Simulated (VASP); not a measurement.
# Cu2Ni (P-62m) in VASP: relaxation of cell and atoms with PBE

Aim: the relaxation of cell and atoms of Cu2Ni with PBE.

All numbers are computed with VASP 6.6.1; they aren't measurements. Logs are shortened: lines on timing, memory, paths and dates and some standing lists are left out, and cuts for length are marked.

### Step 1. The cell of the first run

It takes space group P-62m (No. 189, hexagonal). The conventional cell has a = 4.418 Å, b = 4.418 Å, c = 4.213 Å, α = 90.00°, β = 90.00°, γ = 120.00°. Within 3.4 Å of Cu (site symmetry -62m) lie 6 Ni at 2.55 Å and 6 Cu at 2.57 Å. Cu (site symmetry m2m) has 8 Cu at 2.55 to 2.57 Å and 4 Ni at 2.57 Å within 3.4 Å. Ni (site symmetry -6) has 3 Ni at 2.55 Å and 9 Cu at 2.55 to 2.57 Å within 3.4 Å.

### Step 2. Relaxation of cell and atoms, PBE, collinear spin, ferromagnetic start

Contents of INCAR:

```
SYSTEM = Cu2Ni
PREC     = Accurate       ! precision mode
ENCUT    = 600            ! plane-wave cutoff, eV
EDIFF    = 1E-7           ! SCF threshold, eV
ISMEAR   = 0              ! smearing method
SIGMA    = 0.1            ! smearing width, eV
LREAL    = .False.        ! projectors in reciprocal space
LASPH    = .True.         ! aspherical terms in the spheres
NELM     = 150            ! most SCF steps
ALGO     = Normal         ! electronic algorithm
ISIF     = 3              ! what is computed and relaxed
LWAVE    = .False.        ! write WAVECAR
LCHARG   = .False.        ! write CHGCAR
ISPIN    = 2              ! spin polarisation
MAGMOM   = 0 0 0 0 2 2    ! initial moments
LORBIT   = 11             ! projections on sites
LMAXMIX  = 4              ! l up to which the mixer works
GGA      = PE             ! functional
IBRION   = 2              ! ionic algorithm
NSW      = 90             ! ionic steps
EDIFFG   = -0.04          ! ionic threshold
```

Contents of KPOINTS:

```
Automatic mesh
0
Gamma
  6 6 4
  0 0 0
```

Contents of POSCAR:

```
Cu2Ni
1.0
    4.4176703200      0.0000000000      0.0000000000
   -2.2088351600      3.8258147200      0.0000000000
    0.0000000000      0.0000000000      4.2126729600
Cu Ni
4 2
Direct
    0.0000000000      0.0000000000      0.0000000000
    0.0000000000      0.3333333300      0.5000000000
    0.6666666700      0.6666666700      0.5000000000
    0.3333333300      0.0000000000      0.5000000000
    0.6666666700      0.3333333300      0.0000000000
    0.3333333300      0.6666666700      0.0000000000
```

Potentials or basis: VASP PAW PBE potentials, release 64 (Cu, Ni).

On the command line:

```console
$ cat potpaw_PBE.64/Cu/POTCAR potpaw_PBE.64/Ni/POTCAR > POTCAR
$ mpirun -np 1 vasp_std > vasp.out
```

OUTCAR:

```text
SYSTEM = Cu2Ni
   PREC = Accurate
   ENCUT = 600
   EDIFF = 1E-7
   ISMEAR = 0
   LREAL = .False.
   LASPH = .True.
   NELM = 150
   ISIF = 3
   ISPIN = 2
   LORBIT = 11
   GGA = PE
   IBRION = 2
   NSW = 90
   EDIFFG = -0.04

 ion  position               nearest neighbor table
   1  0.000  0.000  0.000-   5 2.55   6 2.55   6 2.55   5 2.55   5 2.55   6 2.55   2 2.57   3 2.57
                             2 2.57   3 2.57   4 2.57   4 2.57
   2  0.000  0.333  0.500-   3 2.55   4 2.55   4 2.55   3 2.55   3 2.55   4 2.55   1 2.57   1 2.57
                             5 2.57   5 2.57   6 2.57   6 2.57
   3  0.667  0.667  0.500-   2 2.55   4 2.55   4 2.55   4 2.55   2 2.55   2 2.55   1 2.57   1 2.57
                             5 2.57   5 2.57   6 2.57   6 2.57
   4  0.333  0.000  0.500-   2 2.55   3 2.55   2 2.55   3 2.55   2 2.55   3 2.55   6 2.57   6 2.57
                             1 2.57   1 2.57   5 2.57   5 2.57
   5  0.667  0.333  0.000-   6 2.55   1 2.55   6 2.55   1 2.55   1 2.55   6 2.55   2 2.57   2 2.57
                             4 2.57   4 2.57   3 2.57   3 2.57
   6  0.333  0.667  0.000-   5 2.55   1 2.55   5 2.55   1 2.55   1 2.55   5 2.55   4 2.57   4 2.57
                             2 2.57   2 2.57   3 2.57   3 2.57

  LATTYP: Found a hexagonal cell.
 ALAT       =     4.4176703200
 C/A-ratio  =     0.9535960483

  Lattice vectors:

 A1 = (   4.4176703200,   0.0000000000,   0.0000000000)
 A2 = (  -2.2088351600,   3.8258147200,   0.0000000000)
 A3 = (   0.0000000000,   0.0000000000,   4.2126729600)

Analysis of symmetry for initial positions (statically):
=====================================================================
 Subroutine PRICEL returns:
 Original cell was already a primitive cell.

 Routine SETGRP: Setting up the symmetry group for a
 hexagonal supercell.

 Subroutine GETGRP returns: Found 12 space group operations
 (whereof 12 operations were pure point group operations)
 out of a pool of 24 trial point group operations.

The static configuration has the point symmetry D_3h.

Analysis of symmetry for dynamics (positions and initial velocities):
=====================================================================
 Subroutine PRICEL returns:
 Original cell was already a primitive cell.

 Routine SETGRP: Setting up the symmetry group for a
 hexagonal supercell.

 Subroutine GETGRP returns: Found 12 space group operations
 (whereof 12 operations were pure point group operations)
 out of a pool of 24 trial point group operations.

The dynamic configuration has the point symmetry D_3h.

Analysis of structural, dynamic, and magnetic symmetry:
=====================================================================
 Subroutine PRICEL returns:
 Original cell was already a primitive cell.

 Routine SETGRP: Setting up the symmetry group for a
 hexagonal supercell.

 Subroutine GETGRP returns: Found 12 space group operations
 (whereof 12 operations were pure point group operations)
 out of a pool of 24 trial point group operations.

The overall configuration has the point symmetry D_3h.

 Subroutine INISYM returns: Found 12 space group operations
 (whereof 12 operations are pure point group operations),
 and found     1 'primitive' translations

----------------------------------------------------------------------------------------

                                     Primitive cell

  volume of cell :      71.1992

  direct lattice vectors                    reciprocal lattice vectors
     4.417670320  0.000000000  0.000000000     0.226363655  0.130691117  0.000000000
    -2.208835160  3.825814720  0.000000000     0.000000000  0.261382234  0.000000000
     0.000000000  0.000000000  4.212672960     0.000000000  0.000000000  0.237378978

  length of vectors
     4.417670320  4.417670318  4.212672960     0.261382234  0.261382234  0.237378978

  position of ions in fractional coordinates (direct lattice)
     0.000000000  0.000000000  0.000000000
     0.000000000  0.333333330  0.500000000
     0.666666670  0.666666670  0.500000000
     0.333333330  0.000000000  0.500000000
     0.666666670  0.333333330  0.000000000
     0.333333330  0.666666670  0.000000000

  ion indices of the primitive-cell ions
   primitive index   ion index
                 1           1
                 2           2
                 3           3
                 4           4
                 5           5
                 6           6

----------------------------------------------------------------------------------------

 KPOINTS: Automatic mesh

Automatic generation of k-mesh.
 Grid dimensions read from file:
 generate k-points for:    6    6    4

 Generating k-lattice:

  Cartesian coordinates                     Fractional coordinates (reciprocal lattice)
     0.037727276  0.021781853  0.000000000     0.166666667  0.000000000  0.000000000
     0.000000000  0.043563706  0.000000000     0.000000000  0.166666667  0.000000000
     0.000000000  0.000000000  0.059344744     0.000000000  0.000000000  0.250000000

  Length of vectors
     0.043563706  0.043563706  0.059344744

  Shift w.r.t. Gamma in fractional coordinates (k-lattice)
     0.000000000  0.000000000  0.000000000

 Subroutine IBZKPT returns following result:
 ===========================================

 Found     21 irreducible k-points:

 Following reciprocal coordinates:
            Coordinates               Weight
  0.000000  0.000000  0.000000      1.000000
  0.166667  0.000000  0.000000      6.000000
  0.333333  0.000000  0.000000      6.000000
  0.500000 -0.000000  0.000000      3.000000
  0.166667  0.166667  0.000000      6.000000
  0.333333  0.166667  0.000000     12.000000
[... 13 lines left out ...]
  0.333333  0.166667  0.500000     12.000000
  0.333333  0.333333  0.500000      2.000000
   k-points           NKPTS =     21   k-points in BZ     NKDIM =     21   number of bands    NBANDS=     40
   number of dos      NEDOS =    301   number of ions     NIONS =      6
   total plane-waves  NPLWV =  46656
   dimension x,y,z NGX =    36 NGY =   36 NGZ =   36
   dimension x,y,z NGXF=    72 NGYF=   72 NGZF=   72
   ions per type =               4   2
   NGX,Y,Z   is equivalent  to a cutoff of  13.55, 13.55, 14.21 a.u.
   NGXF,Y,Z  is equivalent  to a cutoff of  27.10, 27.10, 28.41 a.u.
 SYSTEM =  Cu2Ni
   PREC   = accura    normal or accurate (medium, high low for compatibility)
   ISTART =      0    job   : 0-new  1-cont  2-samecut
   ICHARG =      2    charge: 1-file 2-atom 10-const
   ISPIN  =      2    spin polarized calculation?
   LNONCOLLINEAR =      F non collinear calculations
   LSORBIT =      F    spin-orbit coupling
   LASPH  =      T    aspherical Exc in radial PAW
   ENCUT  =  600.0 eV  44.10 Ry    6.64 a.u.   8.82  8.82  8.41*2*pi/ulx,y,z
   NELM   =    150;   NELMIN=  2; NELMDL= -5     # of ELM steps
   EDIFF  = 0.1E-06   stopping-criterion for ELM
   LREAL  =      F    real-space projection
   EDIFFG = -.4E-01   stopping-criterion for IOM
   NSW    =     90    number of steps for IOM
   IBRION =      2    ionic relax: 0-MD 1-quasi-New 2-CG
   NFREE  =      1    steps in history (QN), initial steepest desc. (CG)
   ISIF   =      3    stress and relaxation
   ISYM   =      2    0-nonsym 1-usesym 2-fastsym
   POTIM  = 0.5000    time-step for ionic-motion
   TEBEG  =    0.0;   TEEND  =   0.0 temperature during run
   PSTRESS=    0.0 pullay stress
   NELECT =      64.0000    total number of electrons
   NUPDOWN=      -1.0000    fix difference up-down
   EMIN   =  10.00;   EMAX   =-10.00  energy-range for DOS
   EFERMI =   0.00;   METHOD = LEGACY
   ISMEAR =     0;   SIGMA  =   0.10  broadening in eV -4-tet -1-fermi 0-gaus
   EFERMI_NEDOS =   21; number of points for ismear=-14 and -15
   IALGO  =     38    algorithm
   IMIX   =      4    mixing-type and parameters
     AMIX     =   0.40;   BMIX     =  1.00
     AMIX_MAG =   1.60;   BMIX_MAG =  1.00
  volume/ion in A,a.u.               =      11.87        80.08
  Fermi-wavevector in a.u.,A,eV,Ry     =   1.579949  2.985671 33.963406  2.496240
  Thomas-Fermi vector in A             =   2.680251
   LORBIT       =     11    0 simple, 1 ext, 2 COOP (PROOUT), +10 PAW based schemes
   GGA     = PE    functional components
   LHFCALC =     F    Hartree Fock is set to
   AEXX    =    0.0000 exact exchange contribution
   IVDW    =     0    specifies the selected vdW correction
   LEPSILON=     F    determine dielectric tensor
   LRPA    =     F    only Hartree local field effects (RPA)
 conjugate gradient relaxation of ions
 spin polarized calculation
 Gauss-broadening in eV      SIGMA  =   0.10
  energy-cutoff  :      600.00
  volume of cell :       71.20
 maximum number of plane-waves:      2415
 NGX is ok and might be reduce to    36

--------------------------------------- Ionic step        1  -------------------------------------------

 number of electron      63.9999963 magnetization       0.0005294

 number of electron      63.9999963 magnetization      -0.0000656

 Free energy of the ion-electron system (eV)
  ---------------------------------------------------
  ext. energy  EPLUGINS =         0.00000000
  ---------------------------------------------------
  free energy    TOTEN  =       -25.71391023 eV

  energy without entropy =      -25.69234090  energy(sigma->0) =      -25.70312557

------------------------ aborting loop because EDIFF is reached ----------------------------------------

  FORCE on cell =-STRESS in cart. coord.  units (eV):
  Direction    XX          YY          ZZ          XY          YZ          ZX
  --------------------------------------------------------------------------------------
  -------------------------------------------------------------------------------------
  Total       -1.6346740     -1.6346740     -1.7457867      0.0000000     -0.0000000      0.0000000
  in kB      -36.7846612    -36.7846612    -39.2850024      0.0000000     -0.0000000      0.0000000
  external PRESSURE =     -37.6181083 kB  Pullay stress =       0.0000000 kB
[... 149 lines left out ...]
  energy  without entropy=      -25.7187308340  energy(sigma->0) =      -25.72921680

--------------------------------------- Ionic step        5  -------------------------------------------

 number of electron      64.0000013 magnetization      -0.0000044

 Free energy of the ion-electron system (eV)
  ---------------------------------------------------
  ext. energy  EPLUGINS =         0.00000000
  ---------------------------------------------------
  free energy    TOTEN  =       -25.74041203 eV

  energy without entropy =      -25.71947592  energy(sigma->0) =      -25.72994397

 E-fermi :   7.8983     XC(G=0): -12.8539

 val. band max:        7.8776914741   @ k =   0.3333   0.1667   0.2500
 cond. band min:       7.9087629972   @ k =   0.3333   0.1667   0.0000
 fundamental gap:      0.0310715231
 Fermi energy:         7.8982731239

 spin component 1

 k-point     1 :       0.0000    0.0000    0.0000
  band No.  band energies     occupation
      1      -1.1473      1.00000
      2       3.1384      1.00000
      3       4.0608      1.00000
      4       4.0772      1.00000
      5       4.0772      1.00000
      6       4.2451      1.00000
[... 892 lines left out ...]
     39      17.5567      0.00000
     40      17.9173      0.00000
 Fermi energy:         7.8982731239

 spin component 2

 k-point     1 :       0.0000    0.0000    0.0000
  band No.  band energies     occupation
      1      -1.1473      1.00000
      2       3.1384      1.00000
      3       4.0608      1.00000
      4       4.0772      1.00000
      5       4.0772      1.00000
      6       4.2451      1.00000
[... 925 lines left out ...]
  FREE ENERGIE OF THE ION-ELECTRON SYSTEM (eV)
  ---------------------------------------------------
  free  energy   TOTEN  =       -25.7404120326 eV

  energy  without entropy=      -25.7194759158  energy(sigma->0) =      -25.72994397

 reached required accuracy - stopping structural energy minimisation

 total charge

# of ion       s       p       d       tot
------------------------------------------
    1        0.461   0.397   9.155  10.013
    2        0.451   0.393   9.174  10.017
    3        0.451   0.393   9.174  10.017
    4        0.451   0.393   9.174  10.017
    5        0.459   0.420   8.371   9.250
    6        0.459   0.420   8.371   9.250
--------------------------------------------------
tot          2.731   2.415  53.419  58.565

 magnetization (x)

# of ion       s       p       d       tot
------------------------------------------
    1        0.000   0.000  -0.000  -0.000
    2       -0.000   0.000   0.000   0.000
    3       -0.000   0.000   0.000   0.000
    4       -0.000   0.000   0.000   0.000
    5        0.000   0.000  -0.000  -0.000
    6        0.000   0.000  -0.000  -0.000
--------------------------------------------------
tot          0.000   0.000  -0.000  -0.000
```

Run time: 16 min. Hardware: 1 thread of Intel Xeon Platinum 8259CL at 2.50GHz (Skylake/Cascade Lake), shared host; peak memory 0.31 GiB.

Results:

| Item | Value |
| --- | --- |
| Free energy | -25.7404 eV |
| Relaxed volume | 11.57 Å³/atom |
| Relaxed cell | a = 4.384 Å, b = 4.384 Å, c = 4.171 Å, α = 90.00°, β = 90.00°, γ = 120.00° |
| Space group after relaxing (to 0.1 Å) | P-62m (No. 189) |
| Energy gained by relaxing | 4.4 meV/atom |
| Ionic steps | 5 |
| Pressure after relaxing | 0.0 GPa |
| Band gap on the k mesh | zero (filled and empty bands overlap) |
| Net moment | 0.00 μB per cell |
| Valence electrons inside the program's atomic spheres | Cu 10.01, 10.02 (each value once); Ni 9.25 |

Forces in eV/Å, atoms in the order of the input:
```
Cu   0.000  0.000  0.000
Cu  -0.001  0.002  0.000
Cu  -0.001 -0.002  0.000
Cu   0.002  0.000  0.000
Ni   0.000  0.000  0.000
Ni   0.000  0.000  0.000
```

The path:
| step | energy change (eV) | largest force (eV/Å) | pressure (GPa) | volume (Å³) |
| --- | --- | --- | --- | --- |
| 1 | 0.0000 | 0.1769 | -3.76 | 71.20 |
| 2 | -0.0172 | 0.0875 | 2.48 | 68.37 |
| 3 | -0.0241 | 0.1216 | 0.18 | 69.33 |
| 4 | -0.0258 | 0.0654 | 0.11 | 69.37 |
| 5 | -0.0265 | 0.0025 | 0.03 | 69.41 |

Final structure:
```cif
data_structure
_symmetry_space_group_name_H-M 'P 1'
_symmetry_Int_Tables_number 1
_cell_length_a 4.3837
_cell_length_b 4.3837
_cell_length_c 4.1706
_cell_angle_alpha 90.000
_cell_angle_beta 90.000
_cell_angle_gamma 120.000
_cell_volume 69.41
loop_
_atom_site_label
_atom_site_type_symbol
_atom_site_fract_x
_atom_site_fract_y
_atom_site_fract_z
_atom_site_occupancy
Cu1 Cu 0.00000 0.00000 0.00000 1
Cu2 Cu 0.00000 0.33742 0.50000 1
Cu3 Cu 0.66258 0.66258 0.50000 1
Cu4 Cu 0.33742 0.00000 0.50000 1
Ni1 Ni 0.66667 0.33333 0.00000 1
Ni2 Ni 0.33333 0.66667 0.00000 1
```

Caveat: the k points lie up to 0.38 Å⁻¹ apart in the final cell, too coarse for converged energies and pressures of a metal; the moments typed at the start vanished in this run.

The gap in the log of VASP goes by the Fermi energy; the results here count the filled bands.